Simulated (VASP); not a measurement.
# Hf (Im-3m) in VASP: single point with PBEsol

Aim: the single point of Hf with PBEsol.

All numbers are computed with VASP 6.6.1; they aren't measurements. Logs are shortened: lines on timing, memory, paths and dates and some standing lists are left out, and cuts for length are marked.

## 1. The cell of the first run

Symmetry: Im-3m, No. 229, cubic system. The conventional cell has a = 3.491 Å, b = 3.491 Å, c = 3.491 Å, α = 90.00°, β = 90.00°, γ = 90.00°. Within 4.0 Å of Hf (site symmetry m-3m) lie 14 Hf at 3.02 to 3.49 Å.

This isn't the form of Hf at room conditions, which is hcp.

## 2. Single point, PBEsol

The input, INCAR:

```
PREC = Accurate
ENCUT = 520
EDIFF = 1E-6
ISMEAR = 0
SIGMA = 0.1
LREAL = False
LASPH = True
NELM = 100
ALGO = Fast
ISIF = 2
LWAVE = False
LCHARG = True
GGA = PS
LELF = True
LVHAR = True
NBANDS = 11
ISYM = 0
```

The input, KPOINTS:

```
Automatic mesh
0
Gamma
  10 10 19
```

The input, POSCAR:

```
Hf
1.0
    3.4906552834      0.0000000000      0.0000000000
    0.0000000000      3.4906552834      0.0000000000
    1.7453276417     -1.7453276417      1.7453276417
Hf
1
Direct
    0.0000000000      0.0000000000      0.0000000000
```

Potentials or basis: VASP PAW PBE potentials, release 64 (Hf_pv).

Launch:

```console
$ cat potpaw_PBE.64/Hf_pv/POTCAR > POTCAR
$ mpirun -np 1 vasp_std > vasp.out
```

OUTCAR:

```text
PREC = Accurate
   ENCUT = 520
   EDIFF = 1E-6
   ISMEAR = 0
   LREAL = False
   LASPH = True
   NELM = 100
   ISIF = 2
   GGA = PS
   ISYM = 0

 ion  position               nearest neighbor table
   1  0.000  0.000  0.000-

IMPORTANT INFORMATION: All symmetrisations will be switched off!
NOSYMM: (Re-)initialisation of all symmetry stuff for point group C_1.

----------------------------------------------------------------------------------------

                                     Primitive cell

  volume of cell :      21.2662

  direct lattice vectors                    reciprocal lattice vectors
     3.490655283  0.000000000  0.000000000     0.286479162  0.000000000 -0.286479162
     0.000000000  3.490655283  0.000000000     0.000000000  0.286479162  0.286479162
     1.745327642 -1.745327642  1.745327642     0.000000000  0.000000000  0.572958324

  length of vectors
     3.490655283  3.490655283  3.022996151     0.405142716  0.405142716  0.572958324

  position of ions in fractional coordinates (direct lattice)
     0.000000000  0.000000000  0.000000000

  ion indices of the primitive-cell ions
   primitive index   ion index
                 1           1

----------------------------------------------------------------------------------------

 KPOINTS: Automatic mesh

Automatic generation of k-mesh.
 Grid dimensions read from file:
 generate k-points for:   10   10   19

 Generating k-lattice:

  Cartesian coordinates                     Fractional coordinates (reciprocal lattice)
     0.028647916  0.000000000 -0.028647916     0.100000000  0.000000000  0.000000000
     0.000000000  0.028647916  0.028647916     0.000000000  0.100000000  0.000000000
     0.000000000  0.000000000  0.030155701     0.000000000  0.000000000  0.052631579

  Length of vectors
     0.040514272  0.040514272  0.030155701

  Shift w.r.t. Gamma in fractional coordinates (k-lattice)
     0.000000000  0.000000000  0.000000000

 -----------------------------------------------------------------------------
|                                                                             |
|           W    W    AA    RRRRR   N    N  II  N    N   GGGG   !!!           |
|           W    W   A  A   R    R  NN   N  II  NN   N  G    G  !!!           |
|           W    W  A    A  R    R  N N  N  II  N N  N  G       !!!           |
|           W WW W  AAAAAA  RRRRR   N  N N  II  N  N N  G  GGG   !            |
|           WW  WW  A    A  R   R   N   NN  II  N   NN  G    G                |
|           W    W  A    A  R    R  N    N  II  N    N   GGGG   !!!           |
|                                                                             |
|     Your reciprocal lattice and k-lattice belong to different lattice       |
|     classes:                                                                |
|                                                                             |
|        The reciprocal lattice is face-centered cubic,                       |
|        whereas your k-lattice is base-centered monoclinic.                  |
|                                                                             |
|     Results are often still useful ...                                      |
|                                                                             |
 -----------------------------------------------------------------------------

 WARNING: IBZKPT: internal override: KBLOWUP is changed to .FALSE.
      ... skipping the blow-up phase ...

 Subroutine IBZKPT returns following result:
 ===========================================

 Found    952 irreducible k-points:

 Following reciprocal coordinates:
            Coordinates               Weight
  0.000000  0.000000  0.000000      1.000000
  0.100000  0.000000  0.000000      2.000000
  0.200000  0.000000  0.000000      2.000000
  0.300000  0.000000  0.000000      2.000000
  0.400000  0.000000  0.000000      2.000000
  0.500000  0.000000  0.000000      1.000000
[... 16 lines left out ...]
 -0.400000  0.200000  0.000000      2.000000
 -0.300000  0.200000  0.000000      2.000000
 [... further k-points ...]
   k-points           NKPTS =    952   k-points in BZ     NKDIM =    952   number of bands    NBANDS=     11
   number of dos      NEDOS =    301   number of ions     NIONS =      1
   total plane-waves  NPLWV =  18816
   dimension x,y,z NGX =    28 NGY =   28 NGZ =   24
   dimension x,y,z NGXF=    56 NGYF=   56 NGZF=   48
   ions per type =               1
   NGX,Y,Z   is equivalent  to a cutoff of  13.34, 13.34, 13.20 a.u.
   NGXF,Y,Z  is equivalent  to a cutoff of  26.67, 26.67, 26.40 a.u.
 SYSTEM =  unknown system
   PREC   = accura    normal or accurate (medium, high low for compatibility)
   ISTART =      0    job   : 0-new  1-cont  2-samecut
   ICHARG =      2    charge: 1-file 2-atom 10-const
   ISPIN  =      1    spin polarized calculation?
   LNONCOLLINEAR =      F non collinear calculations
   LSORBIT =      F    spin-orbit coupling
   LASPH  =      T    aspherical Exc in radial PAW
   ENCUT  =  520.0 eV  38.22 Ry    6.18 a.u.   6.49  6.49  5.62*2*pi/ulx,y,z
   NELM   =    100;   NELMIN=  2; NELMDL= -5     # of ELM steps
   EDIFF  = 0.1E-05   stopping-criterion for ELM
   LREAL  =      F    real-space projection
   EDIFFG = 0.1E-04   stopping-criterion for IOM
   NSW    =      0    number of steps for IOM
   IBRION =     -1    ionic relax: 0-MD 1-quasi-New 2-CG
   NFREE  =      0    steps in history (QN), initial steepest desc. (CG)
   ISIF   =      2    stress and relaxation
   ISYM   =      0    0-nonsym 1-usesym 2-fastsym
   POTIM  = 0.5000    time-step for ionic-motion
   TEBEG  =    0.0;   TEEND  =   0.0 temperature during run
   PSTRESS=    0.0 pullay stress
   NELECT =      10.0000    total number of electrons
   NUPDOWN=      -1.0000    fix difference up-down
   EMIN   =  10.00;   EMAX   =-10.00  energy-range for DOS
   EFERMI =   0.00;   METHOD = LEGACY
   ISMEAR =     0;   SIGMA  =   0.10  broadening in eV -4-tet -1-fermi 0-gaus
   EFERMI_NEDOS =   21; number of points for ismear=-14 and -15
   IALGO  =     68    algorithm
   IMIX   =      4    mixing-type and parameters
     AMIX     =   0.40;   BMIX     =  1.00
     AMIX_MAG =   1.60;   BMIX_MAG =  1.00
  volume/ion in A,a.u.               =      21.27       143.51
  Fermi-wavevector in a.u.,A,eV,Ry     =   1.273047  2.405711 22.050273  1.620649
  Thomas-Fermi vector in A             =   2.405892
   LORBIT       =      0    0 simple, 1 ext, 2 COOP (PROOUT), +10 PAW based schemes
   GGA     = PS    functional components
   LHFCALC =     F    Hartree Fock is set to
   AEXX    =    0.0000 exact exchange contribution
   IVDW    =     0    specifies the selected vdW correction
   LEPSILON=     F    determine dielectric tensor
   LRPA    =     F    only Hartree local field effects (RPA)
 non-spin polarized calculation
 RMM-DIIS sequential band-by-band and
 Gauss-broadening in eV      SIGMA  =   0.10
  energy-cutoff  :      520.00
  volume of cell :       21.27
 maximum number of plane-waves:       603
 NGX is ok and might be reduce to    28

 number of electron      10.0000000 magnetization

 Free energy of the ion-electron system (eV)
  ---------------------------------------------------
  ext. energy  EPLUGINS =         0.00000000
  ---------------------------------------------------
  free energy    TOTEN  =       -10.34049401 eV

  energy without entropy =      -10.33292382  energy(sigma->0) =      -10.33670892

 E-fermi :   4.7456     XC(G=0): -11.6237

 val. band max:        4.7436556577   @ k =  -0.4000   0.3000   0.0526
 cond. band min:       4.7458912160   @ k =  -0.2000  -0.3000   0.1579
 fundamental gap:      0.0022355583
 Fermi energy:         4.7456017618

 k-point     1 :       0.0000    0.0000    0.0000
  band No.  band energies     occupation
      1     -24.8220      2.00000
      2     -24.8195      2.00000
      3     -24.8190      2.00000
      4      -2.4460      2.00000
      5       6.3079      0.00000
      6       6.3085      0.00000
      7       6.3103      0.00000
      8       9.2519      0.00000
      9       9.2537      0.00000
     10      18.3243      0.00000
     11      18.3256      0.00000

 k-point     2 :       0.1000    0.0000    0.0000
  band No.  band energies     occupation
      1     -24.9204      2.00000
      2     -24.8517      2.00000
      3     -24.8203      2.00000
      4      -2.0567      2.00000
      5       6.0391      0.00000
      6       6.1849      0.00000
      7       6.6968      0.00000
      8       8.8610      0.00000
      9       9.2503      0.00000
     10      18.6849      0.00000
     11      19.0376      0.00000

 k-point     3 :       0.2000    0.0000    0.0000
  band No.  band energies     occupation
      1     -25.1754      2.00000
      2     -24.9316      2.00000
      3     -24.8218      2.00000
      4      -1.0093      2.00000
      5       5.4197      0.00000
      6       5.6348      0.00000
      7       7.8264      0.00000
      8       8.6056      0.00000
      9       9.3144      0.00000
     10      18.1912      0.00000
     11      19.0223      0.00000

 k-point     4 :       0.3000    0.0000    0.0000
  band No.  band energies     occupation
      1     -25.4758      2.00000
      2     -25.0286      2.00000
      3     -24.8237      2.00000
      4       0.2772      2.00000
      5       4.7759      0.66873
      6       5.1030      0.00000
      7       8.9137      0.00000
      8       9.5552      0.00000
      9       9.5793      0.00000
     10      17.7690      0.00000
     11      18.6679      0.00000
[... 239 lines left out ...]
 k-point    22 :       0.5000    0.2000    0.0000
  band No.  band energies     occupation
      1     -25.6418      2.00000
      2     -25.2157      2.00000
      3     -24.9155      2.00000
      4       2.0812      2.00000
      5       4.1403      2.00000
      6       4.8129      0.34132
      7       8.8804      0.00000
      8      10.0414      0.00000
      9      12.8510      0.00000
     10      15.0948      0.00000
     11      18.1273      0.00000

 k-point    23 :      -0.4000    0.2000    0.0000
  band No.  band energies     occupation
      1     -25.6771      2.00000
      2     -25.2732      2.00000
      3     -24.9199      2.00000
      4       2.2814      2.00000
      5       4.1778      2.00000
      6       5.0136      0.00015
      7       8.9507      0.00000
      8      10.2773      0.00000
      9      13.8102      0.00000
     10      14.0929      0.00000
     11      17.2726      0.00000

 k-point    24 :      -0.3000    0.2000    0.0000
  band No.  band energies     occupation
      1     -25.6425      2.00000
      2     -25.2151      2.00000
      3     -24.9154      2.00000
      4       2.0811      2.00000
      5       4.1399      2.00000
      6       4.8134      0.33756
      7       8.8807      0.00000
      8      10.0424      0.00000
      9      12.8503      0.00000
     10      15.0939      0.00000
     11      18.1267      0.00000

 [... further k-points ...]
[... 5 lines left out ...]
  --------------------------------------------------------------------------------------
  -------------------------------------------------------------------------------------
  Total       -0.0518957     -0.0518958     -0.0393409      0.0145731      0.0146672     -0.0146710
  in kB       -3.9097655     -3.9097795     -2.9639019      1.0979205      1.1050109     -1.1053002
  external PRESSURE =      -3.5944823 kB  Pullay stress =       0.0000000 kB

 VOLUME and BASIS-vectors are now :
 -----------------------------------------------------------------------------
  energy-cutoff  :      520.00
  volume of cell :       21.27
      direct lattice vectors                 reciprocal lattice vectors
     3.490655283  0.000000000  0.000000000     0.286479162  0.000000000 -0.286479162
     0.000000000  3.490655283  0.000000000     0.000000000  0.286479162  0.286479162
     1.745327642 -1.745327642  1.745327642     0.000000000  0.000000000  0.572958324

 POSITION                                       TOTAL-FORCE (eV/Angst)
 -----------------------------------------------------------------------------------
      0.00000      0.00000      0.00000         0.000001      0.000001      0.000000
 -----------------------------------------------------------------------------------
    total drift:                                0.000001      0.000001      0.000000

  FREE ENERGIE OF THE ION-ELECTRON SYSTEM (eV)
  ---------------------------------------------------
  free  energy   TOTEN  =       -10.3404940127 eV

  energy  without entropy=      -10.3329238237  energy(sigma->0) =      -10.33670892
```

It took 3.7 min on 1 thread of Intel Xeon Platinum 8488C (Sapphire Rapids), shared host; peak memory 0.34 GiB.

What came out:

```
Free energy            : -10.3405 eV
Pressure               : -0.4 GPa
Band gap on the k mesh : zero (bands 5 and 6 overlap by 2.32 eV)
```

Caveat: the PAW data sets were made with another functional, which shifts forces and pressure a little; spin-orbit coupling is left out, which moves the levels of the heavy elements.
